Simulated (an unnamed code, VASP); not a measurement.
## Two plane-wave programs on Fe

```
CELL_PARAMETERS angstrom
-1.41631 1.41631 1.41631
1.41631 -1.41631 1.41631
1.41631 1.41631 -1.41631
ATOMIC_POSITIONS crystal
Fe 0.00000 0.00000 0.00000
```

Alike in both runs: task relaxation of cell and atoms; functional PBE; k mesh 19 × 19 × 19; occupations fermi-dirac, width 0.05 eV; collinear spin.

```csv
,VASP,unnamed code
version,VASP 6.6.1,unnamed code
potentials or method,"VASP PAW PBE potentials, release 64 (Fe)","PAW with the unnamed code's default frozen-core files, scalar-relativistic"
plane-wave cutoff (eV),600,420
valence electrons in the cell,8,16
```

|  | VASP | unnamed code | unnamed code less VASP |
| --- | --- | --- | --- |
| net moment per atom (μB) | 2.20 | 2.19 | -0.012 |
| size of the moment on the site where the two differ most (μB) | 2.20 | 2.24 | +0.038 |
| relaxed volume (Å³/atom) | 11.36 | 11.37 | +0.016 |
| relaxed length of the cell vector where the two differ most in proportion (Å) | 2.453 | 2.454 | +0.0012 |

Site moments also hang on the region over which each program counts them. VASP's potentials hold 8 valence electrons a cell and the unnamed code's 16, so a difference there can come from the potentials and not from the codes.

Run times:

|  | VASP | unnamed code |
| --- | --- | --- |
| wall time | not given | 7.8 s |
| run on | 1 core | 2 threads |
| processor | Intel Xeon 6975P-C (Granite Rapids) | Arm Neoverse V2 |
| launch command | `mpirun -np 1 vasp_std > vasp.out` | `dft run input.yaml --threads 2 --pin off --max-ram 7168MiB --backend cpu --events-out ev --progress --plain --runs-dir out` |

Each time is that of a single run on a host shared with other jobs, which can slow it. The unnamed code's time covers its whole relaxation, of 4 steps. The unnamed code was a development build.
